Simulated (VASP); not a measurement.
**Zn3CdTe4: single point with PBE**

Crystal: Zn3CdTe4.

```xyz
8
Lattice="4.2337 0.0000 0.0000 -2.1168 3.6665 0.0000 0.0000 0.0000 14.1266" Properties=species:S:1:pos:R:3 pbc="T T T"
Zn    0.0000    2.4443    7.0657
Zn    2.1168    1.2222    3.6426
Zn    2.1168    1.2222   10.4754
Cd    0.0000    2.4443    0.0861
Te    0.0000    2.4443    2.8046
Te    0.0000    2.4443    9.6412
Te    2.1168    1.2222    6.2194
Te    2.1168    1.2222   13.0396
```

* Program: VASP 6.6.1
* Task: single point
* Functional: PBE
* Potentials or basis: VASP PAW PBE potentials, release 64 (Zn, Cd, Te)
* Cutoff: 520 eV
* k mesh: 6 × 6 × 2
* Occupations: gaussian, width 0.02 eV
* Spin: no spin polarisation
* Dipole correction: no
* Further INCAR settings: ALGO = Normal; EDIFF = 1e-06; NBANDS = 46

- Pressure: 7.0 GPa
- Largest force: 0.012 eV/Å
- Band gap on the k mesh: 1.21 eV

Forces in eV/Å, atoms in the order of the input:
```
Zn   0.000  0.000  0.000
Zn   0.000  0.000  0.000
Zn   0.000  0.000  0.000
Cd   0.000  0.000  0.001
Te   0.000  0.000  0.012
Te   0.000  0.000 -0.001
Te   0.000  0.000  0.000
Te   0.000  0.000 -0.012
```

Levels at points of the mesh, in eV from the valence-band top:
```tsv
k point	band 34	band 35	band 36	band 37	band 38	band 39
(0.00, 0.00, 0.00)	-0.39	0.00	0.00	1.21	1.43	1.90
(0.50, 0.00, 0.00)	-2.05	-1.79	-1.03	1.74	1.81	2.06
(0.00, 0.00, 0.50)	-0.47	-0.05	-0.05	1.40	1.77	2.16
(0.50, 0.00, 0.50)	-1.86	-1.57	-1.13	1.80	1.84	1.89
```

Wall time 2.2 min on 1 thread of Intel Xeon 8481C (shared host), peak memory 0.4 GiB.

Caveat: the cell stands under pressure; spin-orbit coupling is left out, which moves the levels of the heavy elements. A k mesh can miss the band edges.
